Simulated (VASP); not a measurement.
# Al12Cl in VASP: notebook, part 2 of 2

VASP 6.6.1. The steps go on from the part before.

### 3 Single point, PBEsol

The input, INCAR:

```
SYSTEM = Al12Cl
PREC     = Accurate       ! precision mode
ENCUT    = 400            ! plane-wave cutoff, eV
EDIFF    = 1E-6           ! SCF threshold, eV
ISMEAR   = 0              ! smearing method
SIGMA    = 0.05           ! smearing width, eV
LREAL    = .FALSE.        ! projectors in reciprocal space
LASPH    = .TRUE.         ! aspherical terms in the spheres
NELM     = 120            ! most SCF steps
ALGO     = Normal         ! electronic algorithm
ISIF     = 2              ! what is computed and relaxed
LWAVE    = .FALSE.        ! write WAVECAR
LCHARG   = .TRUE.         ! write CHGCAR
GGA      = PS             ! functional
LELF     = .TRUE.         ! ELF
LVHAR    = .TRUE.       
NBANDS   = 34             ! bands
GGA_COMPAT= .FALSE.      
NELMDL   = -8
```

The input, KPOINTS:

```
Automatic mesh
0
G
  3 3 1
  0 0 0
```

The input, POSCAR:

```
Al12Cl
1.0
    5.7275650000      0.0000000000      0.0000000000
    2.8637820000      4.9602170000      0.0000000000
    0.0000000000      0.0000000000     16.6765370000
Al Cl
12 1
Direct
    0.1666666208      0.1666667003      0.0599644878
    0.6666667081      0.1666667003      0.0599644878
    0.1666666712      0.6666665995      0.0599644878
    0.6666667585      0.6666665995      0.0599644878
   -0.1653843441      0.3348057152      0.1973042125
    0.3389358905      0.3336069773      0.1942514204
   -0.1641538557      0.8330308936      0.1994670116
    0.3322932263      0.8386556475      0.1964061244
    0.0092232474      0.0018616121      0.3320724800
    0.4915262072      0.0123678057      0.3330703491
    0.0208248372      0.4842161139      0.3354196977
    0.4948683882      0.4941926936      0.3312402929
    0.8491640839      0.6411271926      0.4581629867
```

Potentials or basis: VASP PAW PBE potentials, release 64 (Al, Cl).

Command:

```bash
cat potpaw_PBE.64/Al/POTCAR potpaw_PBE.64/Cl/POTCAR > POTCAR
mpirun -np 1 vasp_std > vasp.out
```

OUTCAR:

```text
SYSTEM = Al12Cl
   PREC = Accurate
   ENCUT = 400
   EDIFF = 1E-6
   ISMEAR = 0
   LREAL = .FALSE.
   LASPH = .TRUE.
   NELM = 120
   ISIF = 2
   GGA = PS
   NELMDL = -8

 ion  position               nearest neighbor table
   1  0.167  0.167  0.060-   8 2.80   6 2.80   5 2.82   2 2.86   4 2.86   3 2.86   3 2.86   2 2.86
                             4 2.86
   2  0.667  0.167  0.060-   6 2.77   5 2.83   7 2.86   1 2.86   4 2.86   3 2.86   3 2.86   4 2.86
                             1 2.86
   3  0.167  0.667  0.060-   6 2.78   8 2.83   7 2.85   4 2.86   1 2.86   2 2.86   2 2.86   1 2.86
                             4 2.86
   4  0.667  0.667  0.060-   8 2.82   5 2.82   7 2.86   3 2.86   1 2.86   2 2.86   2 2.86   3 2.86
                             1 2.86
   5  0.835  0.335  0.197-   9 2.79  12 2.80   4 2.82   1 2.82   2 2.83   6 2.84  11 2.84   8 2.85
                             7 2.86   7 2.87   8 2.88   6 2.89
   6  0.339  0.334  0.194-   2 2.77  12 2.77   3 2.78   1 2.80  10 2.81  11 2.83   5 2.84   8 2.85
                             7 2.86   7 2.87   8 2.87   5 2.89
   7  0.836  0.833  0.199-   9 2.79  10 2.81   3 2.85  11 2.85   2 2.86   5 2.86   6 2.86   8 2.86
                             4 2.86   8 2.87   5 2.87   6 2.87
[... 390 lines left out ...]
  Direction    XX          YY          ZZ          XY          YZ          ZX
  --------------------------------------------------------------------------------------
  -------------------------------------------------------------------------------------
  Total       -2.7242587     -3.3600611      0.2209959     -0.3492722     -0.1286647     -0.2702963
  in kB       -9.2126030    -11.3626908      0.7473399     -1.1811308     -0.4351044     -0.9140587
  external PRESSURE =      -6.6093180 kB  Pullay stress =       0.0000000 kB

 VOLUME and BASIS-vectors are now :
 -----------------------------------------------------------------------------
  energy-cutoff  :      400.00
  volume of cell :      473.78
      direct lattice vectors                 reciprocal lattice vectors
     5.727565000  0.000000000  0.000000000     0.174594265 -0.100802024  0.000000000
     2.863782000  4.960217000  0.000000000     0.000000000  0.201604083  0.000000000
     0.000000000  0.000000000 16.676537000     0.000000000  0.000000000  0.059964488

 POSITION                                       TOTAL-FORCE (eV/Angst)
 -----------------------------------------------------------------------------------
      1.43189      0.82670      1.00000        -0.016568     -0.013586     -0.135216
      4.29567      0.82670      1.00000         0.037926     -0.058614     -0.120645
      2.86378      3.30681      1.00000        -0.001274      0.068575     -0.076799
      5.72757      3.30681      1.00000        -0.053456      0.008814      0.218572
      5.73913      1.66071      3.29035         0.032220      0.032170      0.055101
      2.89666      1.65476      3.23944         0.028637     -0.000471     -0.007520
      7.17298      4.13201      3.32642         0.011093     -0.010479      0.062769
      4.30496      4.15991      3.27537         0.003246      0.056771     -0.086719
      0.05816      0.00923      5.53782         0.037195     -0.039967      0.026762
      2.85067      0.06135      5.55446         0.038289     -0.039232      0.050849
      1.50596      2.40182      5.59364         0.035508     -0.021316      0.170320
      4.24965      2.45130      5.52394        -0.031974     -0.017987     -0.058880
      6.69969      3.18013      7.64057        -0.120842      0.035322     -0.098594
 -----------------------------------------------------------------------------------
    total drift:                                0.000086      0.000211     -0.000062

  FREE ENERGIE OF THE ION-ELECTRON SYSTEM (eV)
  ---------------------------------------------------
  free  energy   TOTEN  =       -49.5291545638 eV

  energy  without entropy=      -49.5125726303  energy(sigma->0) =      -49.52086360
```

stdout:

```text
POSCAR found type information on POSCAR AlCl
 POSCAR found :  2 types and      13 ions
 scaLAPACK will be used
 -----------------------------------------------------------------------------
|                                                                             |
|                                                                             |
|     You enforced a specific xc type in the INCAR file but a different       |
|     I HOPE YOU KNOW WHAT YOU ARE DOING!                                     |
|                                                                             |
 -----------------------------------------------------------------------------

 LDA part: xc-table for (Slater+PW92), standard interpolation
 POSCAR, INCAR and KPOINTS ok, starting setup
 FFT: planning ... GRIDC
 FFT: planning ... GRID_SOFT
 FFT: planning ... GRID
 WAVECAR not read
 entering main loop
```

It took 4.5 min on 1 thread of Intel Xeon 8259CL, shared host; peak memory 0.42 GiB.

What came out:

```yaml
Free_energy: -49.5292 eV
Largest_force: 0.225 eV/Å
Band_gap_on_the_k_mesh: zero (an odd number of electrons rules out a gap without spin polarisation)
```

Forces in eV/Å, atoms in the order of the input:
```
Al  -0.017 -0.014 -0.135
Al   0.038 -0.059 -0.121
Al  -0.001  0.069 -0.077
Al  -0.053  0.009  0.219
Al   0.032  0.032  0.055
Al   0.029  0.000 -0.008
Al   0.011 -0.010  0.063
Al   0.003  0.057 -0.087
Al   0.037 -0.040  0.027
Al   0.038 -0.039  0.051
Al   0.036 -0.021  0.170
Al  -0.032 -0.018 -0.059
Cl  -0.121  0.035 -0.099
```

Caveat: the k points lie up to 0.42 Å⁻¹ apart, too coarse for converged energies and pressures of a metal; there is no dipole correction, which matters where the two faces differ; the PAW data sets were made with another functional, which shifts forces and pressure a little.

### 4 Single point, PBEsol

The input, INCAR:

```
PREC = Accurate ; ENCUT = 400
EDIFF = 1E-6 ; ISMEAR = 0
SIGMA = 0.05 ; LREAL = False
LASPH = True ; NELM = 120
ALGO = Normal ; ISIF = 2
LWAVE = False ; LCHARG = False
GGA = PS ; NBANDS = 34
GGA_COMPAT = False ; NELMDL = -8
```

The input, KPOINTS:

```
regular mesh
0
Gamma
  3 3 1
```

The input, POSCAR:

```
Al12Cl
1.0
    5.7275650000      0.0000000000      0.0000000000
    2.8637820000      4.9602170000      0.0000000000
    0.0000000000      0.0000000000     16.6765370000
Al Cl
12 1
Direct
    0.1666666208      0.1666667003      0.0599644878
    0.6666667081      0.1666667003      0.0599644878
    0.1666666712      0.6666665995      0.0599644878
    0.6666667585      0.6666665995      0.0599644878
   -0.1703105485      0.3335902441      0.1942282741
    0.3328579963      0.3347486612      0.1974031539
   -0.1666160970      0.8330821010      0.1994229377
    0.3314813474      0.8384252141      0.1964428226
   -0.0019226252      0.0127998432      0.3331465040
    0.4915277070      0.0017400448      0.3321088785
   -0.0032594620      0.4844725543      0.3354770838
    0.5137750914      0.4940535868      0.3313879254
    1.0177851913      0.6409060329      0.4578564483
```

Command:

```bash
cat potpaw_PBE.64/Al/POTCAR potpaw_PBE.64/Cl/POTCAR > POTCAR
mpirun -np 1 vasp_std > vasp.out
```

It took 4 min on 1 thread of Intel Xeon 8259CL, shared host; peak memory 0.42 GiB.

Results (log left out):

| Property | Result |
| --- | --- |
| Free energy | -49.5330 eV |
| Largest force | 0.234 eV/Å |
| Band gap on the k mesh | zero (an odd number of electrons rules out a gap without spin polarisation) |

Forces on the atoms (eV/Å):
```
Al   0.032 -0.015 -0.136
Al  -0.036 -0.064 -0.127
Al   0.059  0.010  0.226
Al   0.017  0.074 -0.087
Al  -0.038 -0.002 -0.006
Al  -0.041  0.031  0.060
Al  -0.019 -0.010  0.064
Al  -0.011  0.054 -0.087
Al  -0.041 -0.036  0.056
Al  -0.040 -0.038  0.030
Al  -0.040 -0.024  0.164
Al   0.035 -0.021 -0.056
Cl   0.122  0.039 -0.102
```

Levels at points of the mesh, in eV from the Fermi level:
```tsv
k point	band 18	band 19	band 20	band 21	band 22	band 23	band 24	band 25
(0.00, 0.00, 0.00)	-2.50	-2.30	-1.89	-0.21	-0.06	0.00	0.26	0.41
```

Caveat: the k points lie up to 0.42 Å⁻¹ apart, too coarse for converged energies and pressures of a metal; there is no dipole correction, which matters where the two faces differ; the PAW data sets were made with another functional, which shifts forces and pressure a little.

### 5 Single point, PBEsol

The input, INCAR:

```
SYSTEM = Al12Cl
  PREC = Accurate
  ENCUT = 400
  EDIFF = 1E-6
  ISMEAR = 0
  SIGMA = 0.05
  LREAL = .False.
  LASPH = .True.
  NELM = 120
  ALGO = Normal
  ISIF = 2
  LWAVE = .False.
  LCHARG = .True.
  GGA = PS
  LELF = .True.
  LVHAR = .True.
  NBANDS = 34
  GGA_COMPAT = .False.
  NELMDL = -8
```

The input, KPOINTS:

```
Automatic mesh
0
Gamma
  3 3 1
  0 0 0
```

The input, POSCAR:

```
Al12Cl
1.0
    5.7275650000      0.0000000000      0.0000000000
    2.8637820000      4.9602170000      0.0000000000
    0.0000000000      0.0000000000     16.6765370000
Al Cl
12 1
Direct
    0.1666666208      0.1666667003      0.0599644878
    0.6666667081      0.1666667003      0.0599644878
    0.1666666712      0.6666665995      0.0599644878
    0.6666667585      0.6666665995      0.0599644878
   -0.1700319179      0.3336674585      0.1938855771
    0.3326164691      0.3340119999      0.1986595898
   -0.1677920893      0.8339332735      0.1994265956
    0.3319611172      0.8348533945      0.1975720139
   -0.0085248897      0.0198876380      0.3346548507
    0.4950465418      0.0004828418      0.3327341282
   -0.0105595066      0.4865510924      0.3357911777
    0.5208769249      0.4905396276      0.3335976768
    1.0952760729      0.6513170694      0.4496301001
```

Command:

```bash
cat potpaw_PBE.64/Al/POTCAR potpaw_PBE.64/Cl/POTCAR > POTCAR
mpirun -np 1 vasp_std > vasp.out
```

Wall time 4.2 min (1 thread of Intel Xeon 8259CL, shared host); peak memory 0.42 GiB.

Results (log left out):

```
Free energy            : -49.6195 eV
Largest force          : 0.303 eV/Å
Band gap on the k mesh : zero (an odd number of electrons rules out a gap without spin polarisation)
```

Forces in eV/Å, atoms in the order of the input:
```
Al   0.091 -0.013 -0.096
Al  -0.099 -0.104 -0.178
Al   0.024  0.011  0.302
Al   0.077  0.115 -0.129
Al  -0.035 -0.007  0.001
Al  -0.047  0.013  0.059
Al  -0.025 -0.014  0.065
Al  -0.037  0.013 -0.038
Al  -0.026 -0.034  0.055
Al  -0.034 -0.014  0.027
Al  -0.023 -0.018  0.064
Al   0.018 -0.029 -0.034
Cl   0.115  0.082 -0.097
```

Levels at points of the mesh, in eV from the Fermi level:
| k point | band 19 | band 20 | band 21 | band 22 | band 23 | band 24 |
| --- | --- | --- | --- | --- | --- | --- |
| (0.00, 0.00, 0.00) | -2.45 | -1.79 | -0.30 | -0.17 | -0.15 | 0.37 |

Caveat: the k points lie up to 0.42 Å⁻¹ apart, too coarse for converged energies and pressures of a metal; there is no dipole correction, which matters where the two faces differ; the PAW data sets were made with another functional, which shifts forces and pressure a little.

### 6 The runs side by side

| cell | gap on the mesh (eV) | largest force (eV/Å) |
| --- | --- | --- |
| as given, atomic positions A | none | 0.30 |
| as given, atomic positions B | none | 0.23 |
| as given, atomic positions C | none | 0.23 |
| as given, atomic positions D | none | 0.30 |

Alike in all rows: task single point; level PBEsol; potentials or basis VASP PAW PBE potentials, release 64 (Al, Cl); no spin polarisation; k mesh 3 × 3 × 1; cutoff (eV) 400; smearing gaussian 0.05 eV.

Caveats: all runs use coarse meshes; there is no dipole correction, which matters where the two faces differ; the PAW data sets were made with another functional, which shifts forces and pressure a little.

Total energies depend on the potentials used, so only differences within one code and one set of settings carry meaning.
